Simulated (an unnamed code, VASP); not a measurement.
## One calculation of HfO2, two programs

Contents of POSCAR:

```
HfO2
1.0
    0.0000000000      2.5291823184      2.5797659647
    2.5291823184      0.0000000000      2.5797659647
    2.5291823184      2.5291823184      0.0000000000
Hf O
1 2
Direct
    0.0000000000      0.0000000000      0.0000000000
    0.2500000000      0.2500000000      0.2500000000
    0.7500000000      0.7500000000      0.7500000000
```

Contents of INCAR.step1:

```
ALGO = Normal
EDIFF = 1E-5
ENCUT = 520
GGA = PE
ISIF = 2
ISMEAR = 0
KPAR = 4
LASPH = T
LCHARG = F
LREAL = F
LWAVE = T
NBANDS = 18
NELM = 60
PREC = Accurate
SIGMA = 0.01
```

Contents of INCAR.step2:

```
ALGO = Normal
EDIFF = 1E-6
ENCUT = 520
GGA = PE
HFSCREEN = 0.2079
ISIF = 2
ISMEAR = 0
ISTART = 1
KPAR = 4
LASPH = T
LCHARG = F
LHFCALC = T
LREAL = F
LWAVE = F
NBANDS = 18
NELM = 60
PREC = Accurate
PRECFOCK = Normal
SIGMA = 0.01
```

KPOINTS

```
k-points
0
Gamma
  6 6 6
```

Input for the unnamed code:

```yaml
crystal:
  lattice:
    - [0.0, 2.5291823184, 2.5797659647]
    - [2.5291823184, 0.0, 2.5797659647]
    - [2.5291823184, 2.5291823184, 0.0]
  atoms:
    - { symbol: Hf, position: [0.0, 0.0, 0.0] }
    - { symbol: O, position: [0.25, 0.25, 0.25] }
    - { symbol: O, position: [0.75, 0.75, 0.75] }
kpoints:
  mp_grid: { grid: [6, 6, 6] }
  band_path:
    path:
      - [0.0, 0.0, 0.0]
      - [0.5, 0.0, 0.5]
      - [0.625, 0.25, 0.625]
      - [0.375, 0.375, 0.75]
      - [0.5, 0.5, 0.5]
      - [0.5, 0.25, 0.75]
    npoints: 1
hamiltonian:
  xc: hse06
scf:
  occupations: { method: fixed }
  n_extra_bands: 4
output:
  forces: true
  stress: true
  eigenvalues: true
```

Change from the starting cell: uniaxial_z strain +2.0%.

Alike in both runs: task single point; functional HSE06; k mesh 6 × 6 × 6; no spin polarisation.

|  | VASP | unnamed code |
| --- | --- | --- |
| version | VASP 6.6.1 | unnamed code |
| potentials or method | VASP PAW PBE potentials, release 64 (Hf_pv, O) | plane waves, PAW |
| plane-wave cutoff (eV) | 520 | 420 |
| occupations | gaussian, width 0.01 eV | fixed |
| valence electrons in the cell | 22 | 38 |

The unnamed code gave:

```
gap on the k mesh at the Fermi level (eV)                     : 5.26
pressure (GPa)                                                : -5.5
traceless stress, the component that is largest in VASP (GPa) : -6.37
```

Question: Which values does VASP return?

Answer: gap on the k mesh at the Fermi level (eV): 5.21; pressure (GPa): -10.1; traceless stress, the component that is largest in VASP (GPa): -6.48.

VASP's potentials hold 22 valence electrons a cell and the unnamed code's 38, so a difference there can come from the potentials and not from the codes. The unnamed code's warnings: stress exchange threshold loose, stress scf threshold loose.

Spin-orbit coupling is off throughout.

Time and hardware:

|  | unnamed code | VASP |
| --- | --- | --- |
| wall time | 117 s | not given |
| run on | 2 threads | 4 cores (one MPI rank each) |
| processor | not recorded | virtual AMD Turin |
| launch command | `dft run input.yaml --threads 2 --pin off --max-ram 2211MiB --backend cpu --events-out ev --progress --plain --runs-dir out` | `mpirun -np 4 vasp_std > vasp.out` |

Each time is that of a single run on a shared host, so it is rough. A run may also have computed things that aren't shown. The unnamed code was a development build.
